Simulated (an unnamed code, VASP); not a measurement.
**Two plane-wave programs on ZnO**

File INCAR:

```
PREC = Accurate
ENCUT = 600
EDIFF = 1E-6
ISMEAR = 0
SIGMA = 0.05
LREAL = F
LASPH = T
NELM = 120
ALGO = Normal
ISIF = 2
LWAVE = F
LCHARG = F
GGA = PE
NBANDS = 26
GGA_COMPAT = F
```

File KPOINTS:

```
Automatic mesh
0
Gamma
  9 9 6
```

POSCAR

```
ZnO
1.0
    3.2797238684      0.0000000000      0.0000000000
   -1.6398619342      2.8403241874      0.0000000000
    0.0000000000      0.0000000000      5.2937796598
Zn O
2 2
Direct
    0.3073250462      0.6666666667      0.0021621324
    0.6926749538      0.3333333333      0.5008010574
    0.3542453460      0.6666666667      0.3681509425
    0.6457546540      0.3333333333      0.8930858677
```

Input for the unnamed code:

```yaml
crystal:
  lattice:
    - [3.2797238684, 0.0, 0.0]
    - [-1.6398619342, 2.8403241874, 0.0]
    - [0.0, 0.0, 5.2937796598]
  atoms:
    - { symbol: Zn, position: [0.3073250462, 0.6666666667, 0.0021621324] }
    - { symbol: Zn, position: [0.6926749538, 0.3333333333, 0.5008010574] }
    - { symbol: O, position: [0.354245346, 0.6666666667, 0.3681509425] }
    - { symbol: O, position: [0.645754654, 0.3333333333, 0.8930858677] }
basis:
  ecutwfc: 520.0
kpoints:
  mp_grid: { grid: [9, 9, 6] }
hamiltonian:
  xc: pbe
  pseudopotentials: { kind: paw, paw: { folder: soft_1 } }
scf:
  occupations: { method: gaussian, width: 0.05 }
output:
  forces: true
  stress: true
  eigenvalues: true
```

Change from the starting cell: mode 4 frozen in at -0.085 Å and mode 12 at -0.066 Å (largest displacements).

Alike in both runs: task single point; functional PBE; k mesh 9 × 9 × 6; occupations gaussian, width 0.05 eV; no spin polarisation.

```csv
,VASP,unnamed code
version,VASP 6.6.1,unnamed code
potentials or method,"VASP PAW PBE potentials, release 64 (Zn, O), cutoff 600 eV","scalar-relativistic, plane waves, PAW"
valence electrons in the cell,36,36
```

VASP gave:

| Quantity | Value |
| --- | --- |
| gap on the k mesh at the Fermi level (eV) | 0.67 |
| least direct gap on the mesh (eV) | 0.67 |
| pressure (GPa) | 0.8 |
| traceless stress, the component that is largest in VASP (GPa) | 0.40 |
| rms of the force components (eV/Å) | 0.433 |

**Question.** What did the unnamed code give for the same quantities?

**Answer.** gap on the k mesh at the Fermi level (eV): 0.68; least direct gap on the mesh (eV): 0.68; pressure (GPa): 0.3; traceless stress, the component that is largest in VASP (GPa): 0.39; rms of the force components (eV/Å): 0.424.

Atom by atom the forces differ by 0.010 eV/Å (rms over components).

How long it took:

|  | unnamed code | VASP |
| --- | --- | --- |
| wall time | 83 s | not given |
| run on | 1 thread | 1 core |
| processor | Arm Neoverse N1 | Intel Xeon 8259CL |
| launch command | `dft run input.yaml --threads 1 --pin off --max-ram 2048MiB --backend cpu --events-out ev --progress --plain --runs-dir out` | `mpirun -np 1 vasp_std > vasp.out` |

Each run was timed once on a host shared with other jobs, which can slow it. A run may also have computed things that aren't shown. The unnamed code was a development build. These times show the scale of the cost.
